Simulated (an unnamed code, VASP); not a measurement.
SnGe2: VASP beside the unnamed code

```
Sn Ge
1.0
     0.00000    3.09064    3.09064
     3.09064    0.00000    3.09064
     3.09064    3.09064    0.00000
Sn Ge
1 2
Direct
  0.00000 0.00000 0.00000
  0.75000 0.75000 0.75000
  0.25000 0.25000 0.25000
```

Alike in both runs: task relaxation of cell and atoms; functional PBE; k mesh 6 × 6 × 6; occupations gaussian, width 0.1 eV; no spin polarisation.

|  | VASP | unnamed code |
| --- | --- | --- |
| version | VASP 6.6.1 | unnamed code |
| potentials or method | VASP PAW PBE potentials, release 64 (Sn_d, Ge_d), cutoff 600 eV | scalar-relativistic, plane waves, PAW |
| valence electrons in the cell | 42 | 42 |

The unnamed code gave:

```
gap on the k mesh at the Fermi level, each at its own relaxed structure (eV) : none
relaxed volume (Å³/atom)                                                     : 26.07
relaxed cell length with the largest relative difference (Å)                 : 4.800
```

Problem. What did VASP give for the same quantities?

Solution. gap on the k mesh at the Fermi level, each at its own relaxed structure (eV): none; relaxed volume (Å³/atom): 25.99; relaxed cell length with the largest relative difference (Å): 4.795.

A gap of «none» marks a metal or a gap that the smearing closes.

Noted on VASP's run: the volume moved by over 15 %.
